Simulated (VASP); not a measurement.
Set up this calculation in VASP 6.6.1, as the native input.

| Quantity | Value |
| --- | --- |
| Task | single point |
| Functional | r2SCAN |
| Potentials or basis | VASP PAW PBE potentials, release 64 (Zr_sv, S) |
| Cutoff | 550 eV |
| k mesh | 6 × 6 × 6 |
| Occupations | gaussian, width 0.01 eV |
| Spin | no spin polarisation |
| Dipole correction | no |
| Further INCAR settings | ALGO = Normal; EDIFF = 1e-06; NBANDS = 19 |

Crystal: ZrS2.

```
Zr S
1.0
     1.78238    1.02906    6.17279
    -1.78238    1.02906    6.17279
     0.00000   -2.05812    6.17279
Zr S
1 2
Cartesian
  0.0000 0.0000 -0.0022
  0.0000 0.0000 7.7387
  0.0000 0.0000 4.6091
```

One way to write it, as run:

POSCAR

```
ZrS2
1.0
    1.7823799373      1.0290575366      6.1727897384
   -1.7823799373      1.0290575366      6.1727897384
    0.0000000000     -2.0581150732      6.1727897384
Zr S
1 2
Direct
   -0.0001166497     -0.0001166497     -0.0001166497
    0.4178923889      0.4178923889      0.4178923889
    0.2488909275      0.2488909275      0.2488909275
```

INCAR.step1

```
SYSTEM = ZrS2
  ALGO = Normal
  EDIFF = 1E-5
  ENCUT = 550
  GGA = PE
  GGA_COMPAT = .FALSE.
  ISMEAR = 0
  LASPH = .TRUE.
  LCHARG = .FALSE.
  LREAL = .FALSE.
  LWAVE = .TRUE.
  NBANDS = 19
  NELM = 120
  PREC = Accurate
  SIGMA = 0.01
```

INCAR.step2

```
SYSTEM = ZrS2
  ALGO = Normal
  EDIFF = 1E-6
  ENCUT = 550
  GGA_COMPAT = .FALSE.
  ISIF = 2
  ISMEAR = 0
  ISTART = 1
  LASPH = .TRUE.
  LCHARG = .TRUE.
  LELF = .TRUE.
  LMIXTAU = .TRUE.
  LREAL = .FALSE.
  LVHAR = .TRUE.
  LWAVE = .FALSE.
  METAGGA = R2SCAN
  NBANDS = 19
  NELM = 120
  PREC = Accurate
  SIGMA = 0.01
```

KPOINTS

```
k-points
0
G
  6 6 6
  0 0 0
```

Potentials or basis: VASP PAW PBE potentials, release 64 (Zr_sv, S).

Run with:

```sh
$ cat potpaw_PBE.64/Zr_sv/POTCAR potpaw_PBE.64/S/POTCAR > POTCAR
$ cp INCAR.step1 INCAR
$ mpirun -np 1 vasp_std > vasp.out
$ cp INCAR.step2 INCAR
$ mpirun -np 1 vasp_std > vasp.out
```

It gave:

```json
{
 "Pressure": "0.8 GPa",
 "Largest force": "0.054 eV/Å",
 "Band gap on the k mesh": "0.49 eV, indirect (least direct gap 1.28 eV)"
}
```

Caveat: the PAW data sets were made with another functional, which shifts forces and pressure a little.

Run time: 15 min on 1 thread of Intel Xeon 8259CL, with other jobs on the host, peak memory 0.4 GiB.
